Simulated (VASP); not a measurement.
# Cr (Im-3m) in VASP: a series of runs

Runs on Cr. Level: r2SCAN. Tasks: single point.

All numbers are computed with VASP 6.6.1; they aren't measurements. Logs are shortened: lines on timing, memory, paths and dates and some standing lists are left out, and cuts for length are marked.

**1. The cell of the first run**

Symmetry: Im-3m, No. 229, cubic system. Conventional cell: a = 2.830 Å, b = 2.830 Å, c = 2.830 Å, α = 90.00°, β = 90.00°, γ = 90.00°. Within 3.2 Å of Cr (site symmetry m-3m) lie 14 Cr at 2.45 to 2.83 Å.

**2. Single point, r2SCAN**

Contents of POSCAR:

```
Cr
1.0
   -1.4149597590      1.4149597590      1.4149597590
    1.4149597590     -1.4149597590      1.4149597590
    1.4149597590      1.4149597590     -1.4149597590
Cr
1
Direct
    0.0000000000      0.0000000000      0.0000000000
```

Contents of INCAR.step1:

```
SYSTEM = Cr
  PREC = Accurate
  ENCUT = 550
  ISMEAR = 1
  SIGMA = 0.2
  LREAL = .FALSE.
  LASPH = .TRUE.
  NELM = 120
  NBANDS = 12
  GGA = PE
  ALGO = Normal
  EDIFF = 1E-5
  LWAVE = .TRUE.
  LCHARG = .FALSE.
  GGA_COMPAT = .FALSE.
```

Contents of INCAR.step2:

```
SYSTEM = Cr
  PREC = Accurate
  ENCUT = 550
  EDIFF = 1E-6
  ISMEAR = 1
  SIGMA = 0.2
  LREAL = .FALSE.
  LASPH = .TRUE.
  NELM = 120
  ALGO = Normal
  ISIF = 2
  LWAVE = .FALSE.
  LCHARG = .FALSE.
  METAGGA = R2SCAN
  LMIXTAU = .TRUE.
  NBANDS = 12
  ISTART = 1
  GGA_COMPAT = .FALSE.
```

Contents of KPOINTS:

```
Automatic mesh
0
G
  15 15 15
  0 0 0
```

Potentials or basis: VASP PAW PBE potentials, release 64 (Cr_pv).

Started as:

```console
$ cat potpaw_PBE.64/Cr_pv/POTCAR > POTCAR
$ cp INCAR.step1 INCAR
$ mpirun -np 1 vasp_std > vasp.out
$ cp INCAR.step2 INCAR
$ mpirun -np 1 vasp_std > vasp.out
```

OUTCAR:

```text
SYSTEM = Cr
   PREC = Accurate
   ENCUT = 550
   EDIFF = 1E-6
   ISMEAR = 1
   LREAL = .FALSE.
   LASPH = .TRUE.
   NELM = 120
   ISIF = 2
   METAGGA = R2SCAN
   ISTART = 1

 ion  position               nearest neighbor table
   1  0.000  0.000  0.000-

  LATTYP: Found a body centered cubic cell.
 ALAT       =     2.8299195180

  Lattice vectors:

 A1 = (  -1.4149597590,   1.4149597590,   1.4149597590)
 A2 = (   1.4149597590,  -1.4149597590,   1.4149597590)
 A3 = (   1.4149597590,   1.4149597590,  -1.4149597590)

Analysis of symmetry for initial positions (statically):
=====================================================================
 Subroutine PRICEL returns:
 Original cell was already a primitive cell.

 Routine SETGRP: Setting up the symmetry group for a
 body centered cubic supercell.

 Subroutine GETGRP returns: Found 48 space group operations
 (whereof 48 operations were pure point group operations)
 out of a pool of 48 trial point group operations.

The static configuration has the point symmetry O_h .

Analysis of symmetry for dynamics (positions and initial velocities):
=====================================================================
 Subroutine PRICEL returns:
 Original cell was already a primitive cell.

 Routine SETGRP: Setting up the symmetry group for a
 body centered cubic supercell.

 Subroutine GETGRP returns: Found 48 space group operations
 (whereof 48 operations were pure point group operations)
 out of a pool of 48 trial point group operations.

The dynamic configuration has the point symmetry O_h .

 Subroutine INISYM returns: Found 48 space group operations
 (whereof 48 operations are pure point group operations),
 and found     1 'primitive' translations

----------------------------------------------------------------------------------------

                                     Primitive cell

  volume of cell :      11.3316

  direct lattice vectors                    reciprocal lattice vectors
    -1.414959759  1.414959759  1.414959759     0.000000000  0.353366940  0.353366940
     1.414959759 -1.414959759  1.414959759     0.353366940  0.000000000  0.353366940
     1.414959759  1.414959759 -1.414959759     0.353366940  0.353366940  0.000000000

  length of vectors
     2.450782193  2.450782193  2.450782193     0.499736319  0.499736319  0.499736319

  position of ions in fractional coordinates (direct lattice)
     0.000000000  0.000000000  0.000000000

  ion indices of the primitive-cell ions
   primitive index   ion index
                 1           1

----------------------------------------------------------------------------------------

 KPOINTS: Automatic mesh

Automatic generation of k-mesh.
 Grid dimensions read from file:
 generate k-points for:   15   15   15

 Generating k-lattice:

  Cartesian coordinates                     Fractional coordinates (reciprocal lattice)
     0.000000000  0.023557796  0.023557796     0.066666667  0.000000000  0.000000000
     0.023557796  0.000000000  0.023557796     0.000000000  0.066666667  0.000000000
     0.023557796  0.023557796  0.000000000     0.000000000  0.000000000  0.066666667

  Length of vectors
     0.033315755  0.033315755  0.033315755

  Shift w.r.t. Gamma in fractional coordinates (k-lattice)
     0.000000000  0.000000000  0.000000000

 Subroutine IBZKPT returns following result:
 ===========================================

 Found    120 irreducible k-points:

 Following reciprocal coordinates:
            Coordinates               Weight
  0.000000  0.000000  0.000000      1.000000
  0.066667  0.000000  0.000000     12.000000
  0.133333  0.000000  0.000000     12.000000
  0.200000  0.000000  0.000000     12.000000
  0.266667  0.000000  0.000000     12.000000
  0.333333  0.000000  0.000000     12.000000
[... 16 lines left out ...]
  0.333333  0.200000 -0.000000     48.000000
  0.400000  0.200000  0.000000     24.000000
 [... further k-points ...]
   k-points           NKPTS =    120   k-points in BZ     NKDIM =    120   number of bands    NBANDS=     12
   number of dos      NEDOS =    301   number of ions     NIONS =      1
   total plane-waves  NPLWV =   8000
   dimension x,y,z NGX =    20 NGY =   20 NGZ =   20
   dimension x,y,z NGXF=    40 NGYF=   40 NGZF=   40
   ions per type =               1
   NGX,Y,Z   is equivalent  to a cutoff of  13.57, 13.57, 13.57 a.u.
   NGXF,Y,Z  is equivalent  to a cutoff of  27.13, 27.13, 27.13 a.u.
 SYSTEM =  Cr
   PREC   = accura    normal or accurate (medium, high low for compatibility)
   ISTART =      1    job   : 0-new  1-cont  2-samecut
   ICHARG =      0    charge: 1-file 2-atom 10-const
   ISPIN  =      1    spin polarized calculation?
   LNONCOLLINEAR =      F non collinear calculations
   LSORBIT =      F    spin-orbit coupling
   LASPH  =      T    aspherical Exc in radial PAW
   ENCUT  =  550.0 eV  40.42 Ry    6.36 a.u.   4.69  4.69  4.69*2*pi/ulx,y,z
   NELM   =    120;   NELMIN=  2; NELMDL=  0     # of ELM steps
   EDIFF  = 0.1E-05   stopping-criterion for ELM
   LREAL  =      F    real-space projection
   EDIFFG = 0.1E-04   stopping-criterion for IOM
   NSW    =      0    number of steps for IOM
   IBRION =     -1    ionic relax: 0-MD 1-quasi-New 2-CG
   NFREE  =      0    steps in history (QN), initial steepest desc. (CG)
   ISIF   =      2    stress and relaxation
   ISYM   =      2    0-nonsym 1-usesym 2-fastsym
   POTIM  = 0.5000    time-step for ionic-motion
   TEBEG  =    0.0;   TEEND  =   0.0 temperature during run
   PSTRESS=    0.0 pullay stress
   NELECT =      12.0000    total number of electrons
   NUPDOWN=      -1.0000    fix difference up-down
   EMIN   =  10.00;   EMAX   =-10.00  energy-range for DOS
   EFERMI =   0.00;   METHOD = LEGACY
   ISMEAR =     1;   SIGMA  =   0.20  broadening in eV -4-tet -1-fermi 0-gaus
   EFERMI_NEDOS =   21; number of points for ismear=-14 and -15
   IALGO  =     38    algorithm
   IMIX   =      4    mixing-type and parameters
     AMIX     =   0.40;   BMIX     =  1.00
     AMIX_MAG =   1.60;   BMIX_MAG =  1.00
  volume/ion in A,a.u.               =      11.33        76.47
  Fermi-wavevector in a.u.,A,eV,Ry     =   1.668673  3.153334 37.884995  2.784469
  Thomas-Fermi vector in A             =   2.754479
   LORBIT       =      0    0 simple, 1 ext, 2 COOP (PROOUT), +10 PAW based schemes
   METAGGA = R2SCAN    functional components
   LHFCALC =     F    Hartree Fock is set to
   AEXX    =    0.0000 exact exchange contribution
   IVDW    =     0    specifies the selected vdW correction
   LEPSILON=     F    determine dielectric tensor
   LRPA    =     F    only Hartree local field effects (RPA)
 non-spin polarized calculation
 Methfessel and Paxton  Order N= 1 SIGMA  =   0.20
  energy-cutoff  :      550.00
  volume of cell :       11.33
 maximum number of plane-waves:       350
   NGX =  9   NGY =  9   NGZ =  9

 number of electron      12.0000002 magnetization

 Free energy of the ion-electron system (eV)
  ---------------------------------------------------
  ext. energy  EPLUGINS =         0.00000000
  ---------------------------------------------------
  free energy    TOTEN  =       -14.80055594 eV

  energy without entropy =      -14.79737909  energy(sigma->0) =      -14.79949699

 E-fermi :  11.1692     XC(G=0): -15.1119

 val. band max:       11.1488680789   @ k =  -0.2000   0.2000   0.1333
 cond. band min:      11.1745121606   @ k =   0.0667   0.0667   0.0667
 fundamental gap:      0.0256440817
 Fermi energy:        11.1691602010

 k-point     1 :       0.0000    0.0000    0.0000
  band No.  band energies     occupation
      1     -33.1152      2.00000
      2     -33.1152      2.00000
      3     -33.1152      2.00000
      4       2.7028      2.00000
      5      10.2046      2.00000
      6      10.2046      2.00000
      7      10.2046      2.00000
      8      12.6310     -0.00000
      9      12.6310     -0.00000
     10      14.4094     -0.00000
     11      34.4424      0.00000
     12      34.4424      0.00000

 k-point     2 :       0.0667    0.0000    0.0000
  band No.  band energies     occupation
      1     -33.1614      2.00000
      2     -33.1291      2.00000
      3     -33.1155      2.00000
      4       2.9102      2.00000
      5      10.1228      2.00000
      6      10.1894      2.00000
      7      10.3446      2.00000
      8      12.5383     -0.00000
      9      12.6360     -0.00000
     10      14.4089     -0.00000
     11      33.9694      0.00000
     12      34.3846      0.00000

 k-point     3 :       0.1333    0.0000    0.0000
  band No.  band energies     occupation
      1     -33.2908      2.00000
      2     -33.1684      2.00000
      3     -33.1163      2.00000
      4       3.5065      2.00000
      5       9.8972      2.00000
      6      10.1166      2.00000
      7      10.7512      2.01184
      8      12.3414     -0.00000
      9      12.6551     -0.00000
     10      14.4077     -0.00000
     11      32.6467      0.00000
     12      34.0140      0.00000
[... 286 lines left out ...]
 k-point    23 :       0.3333    0.2000   -0.0000
  band No.  band energies     occupation
      1     -33.9895      2.00000
      2     -33.5496      2.00000
      3     -33.2140      2.00000
      4       7.3916      2.00000
      5       8.6561      2.00000
      6       9.7829      2.00000
      7      12.4182     -0.00000
      8      13.1234     -0.00000
      9      14.3403     -0.00000
     10      16.4576      0.00000
     11      22.6815      0.00000
     12      26.0839      0.00000

 k-point    24 :       0.4000    0.2000    0.0000
  band No.  band energies     occupation
      1     -34.0058      2.00000
      2     -33.5772      2.00000
      3     -33.2160      2.00000
      4       7.3769      2.00000
      5       8.6396      2.00000
      6       9.9521      2.00000
      7      12.4882     -0.00000
      8      13.1615     -0.00000
      9      14.3356     -0.00000
     10      17.1686      0.00000
     11      21.6399      0.00000
     12      25.8596      0.00000

 [... further k-points ...]
[... 5 lines left out ...]
  --------------------------------------------------------------------------------------
  -------------------------------------------------------------------------------------
  Total        0.0391275      0.0391275      0.0391275      0.0000000     -0.0000000      0.0000000
  in kB        5.5322332      5.5322332      5.5322332      0.0000000     -0.0000000      0.0000000
  external PRESSURE =       5.5322332 kB  Pullay stress =       0.0000000 kB

 VOLUME and BASIS-vectors are now :
 -----------------------------------------------------------------------------
  energy-cutoff  :      550.00
  volume of cell :       11.33
      direct lattice vectors                 reciprocal lattice vectors
    -1.414959759  1.414959759  1.414959759     0.000000000  0.353366940  0.353366940
     1.414959759 -1.414959759  1.414959759     0.353366940  0.000000000  0.353366940
     1.414959759  1.414959759 -1.414959759     0.353366940  0.353366940  0.000000000

 POSITION                                       TOTAL-FORCE (eV/Angst)
 -----------------------------------------------------------------------------------
      0.00000      0.00000      0.00000         0.000000     -0.000000      0.000000
 -----------------------------------------------------------------------------------
    total drift:                                0.000000     -0.000000      0.000000

  FREE ENERGIE OF THE ION-ELECTRON SYSTEM (eV)
  ---------------------------------------------------
  free  energy   TOTEN  =       -14.8005559356 eV

  energy  without entropy=      -14.7973790858  energy(sigma->0) =      -14.79949699
```

It took 29 s on 1 thread of Intel Xeon 6975P-C (Granite Rapids), shared host; peak memory 0.14 GiB.

Results:

* Free energy: -14.8006 eV
* Pressure: 0.6 GPa
* Band gap on the k mesh: zero (band 6 reaches 13.62 eV, above the bottom of band 7 at 10.20 eV)

Caveat: the PAW data sets were made with another functional, which shifts forces and pressure a little; the run has no spin polarisation.

**3. Single point, r2SCAN**

POSCAR is that of step 2.

Contents of INCAR.step1:

```
SYSTEM = Cr
  ALGO = Normal
  EDIFF = 1E-5
  ENCUT = 550
  GGA = PE
  GGA_COMPAT = .FALSE.
  ISMEAR = 1
  LASPH = .TRUE.
  LCHARG = .FALSE.
  LREAL = .FALSE.
  LWAVE = .TRUE.
  NBANDS = 12
  NELM = 120
  PREC = Accurate
  SIGMA = 1.0
```

Contents of INCAR.step2:

```
SYSTEM = Cr
  ALGO = Normal
  EDIFF = 1E-6
  ENCUT = 550
  GGA_COMPAT = .FALSE.
  ISIF = 2
  ISMEAR = 1
  ISTART = 1
  LASPH = .TRUE.
  LCHARG = .FALSE.
  LMIXTAU = .TRUE.
  LREAL = .FALSE.
  LWAVE = .FALSE.
  METAGGA = R2SCAN
  NBANDS = 12
  NELM = 120
  PREC = Accurate
  SIGMA = 1.0
```

Contents of KPOINTS:

```
k-points
0
G
  15 15 15
  0 0 0
```

Potentials or basis: VASP PAW PBE potentials, release 64 (Cr_pv).

Started as:

```console
$ cat potpaw_PBE.64/Cr_pv/POTCAR > POTCAR
$ cp INCAR.step1 INCAR
$ mpirun -np 1 vasp_std > vasp.out
$ cp INCAR.step2 INCAR
$ mpirun -np 1 vasp_std > vasp.out
```

It took 24 s on 1 thread of Intel Xeon 6975P-C (Granite Rapids), shared host; peak memory 0.14 GiB.

The run converged. Its results:

- Free energy: -14.7623 eV
- Pressure: -1.7 GPa
- Band gap on the k mesh: zero (band 6 reaches 13.60 eV, above the bottom of band 7 at 10.19 eV)

Levels at points of the mesh, in eV from the Fermi level:
```
           k point  band 4  band 5  band 6  band 7  band 8  band 9
(0.00, 0.00, 0.00)   -8.43   -0.95   -0.95   -0.95    1.49    1.49
```

Caveat: the PAW data sets were made with another functional, which shifts forces and pressure a little; the run has no spin polarisation.

**4. Single point, r2SCAN**

POSCAR is that of step 3.

Contents of INCAR.step1:

```
SYSTEM = Cr
PREC = Accurate ; ENCUT = 550
ISMEAR = -1 ; SIGMA = 0.1
LREAL = .False. ; LASPH = .True.
NELM = 120 ; NBANDS = 12
GGA = PE ; ALGO = Normal
EDIFF = 1E-5 ; LWAVE = .True.
LCHARG = .False. ; GGA_COMPAT = .False.
```

Contents of INCAR.step2:

```
SYSTEM = Cr
PREC = Accurate ; ENCUT = 550
EDIFF = 1E-6 ; ISMEAR = -1
SIGMA = 0.1 ; LREAL = .False.
LASPH = .True. ; NELM = 120
ALGO = Normal ; ISIF = 2
LWAVE = .False. ; LCHARG = .False.
METAGGA = R2SCAN ; LMIXTAU = .True.
NBANDS = 12 ; ISTART = 1
GGA_COMPAT = .False.
```

Contents of KPOINTS:

```
regular mesh
0
Gamma
  16 16 16
  0 0 0
```

Started as:

```console
$ cat potpaw_PBE.64/Cr_pv/POTCAR > POTCAR
$ cp INCAR.step1 INCAR
$ mpirun -np 1 vasp_std > vasp.out
$ cp INCAR.step2 INCAR
$ mpirun -np 1 vasp_std > vasp.out
```

Run time: 33 s. Hardware: 1 thread of Intel Xeon 6975P-C (Granite Rapids), shared host; peak memory 0.14 GiB.

It converged, with:

```
Free energy            : -14.8185 eV
Pressure               : 0.5 GPa
Band gap on the k mesh : zero (band 6 reaches 13.76 eV, above the bottom of band 7 at 10.21 eV)
```

Levels at points of the mesh, in eV from the Fermi level:
| k point | band 4 | band 5 | band 6 | band 7 | band 8 | band 9 |
| --- | --- | --- | --- | --- | --- | --- |
| (0.00, 0.00, 0.00) | -8.47 | -0.96 | -0.96 | -0.96 | 1.46 | 1.46 |
| (0.50, 0.00, 0.00) | -4.74 | -2.63 | 1.02 | 1.38 | 1.83 | 3.00 |
| (0.50, 0.50, 0.50) | -4.50 | -4.50 | 2.59 | 2.59 | 2.59 | 3.17 |

Caveat: the PAW data sets were made with another functional, which shifts forces and pressure a little; the run has no spin polarisation.

**5. Overview**

```csv
k mesh,smearing,gap on the mesh (eV),pressure (GPa)
15 × 15 × 15,methfessel-paxton 0.2 eV,none,0.6
15 × 15 × 15,methfessel-paxton 1 eV,none,-1.7
16 × 16 × 16,fermi-dirac 0.1 eV,none,0.5
```

Alike in all rows: task single point; level r2SCAN; potentials or basis VASP PAW PBE potentials, release 64 (Cr_pv); no spin polarisation; cell as given; cutoff (eV) 550.

Every run on the cell as given and a fine mesh finds a metal.

Caveats: the PAW data sets were made with another functional, which shifts forces and pressure a little; the run has no spin polarisation.

Absolute energies hang on the potentials; compare differences alone.
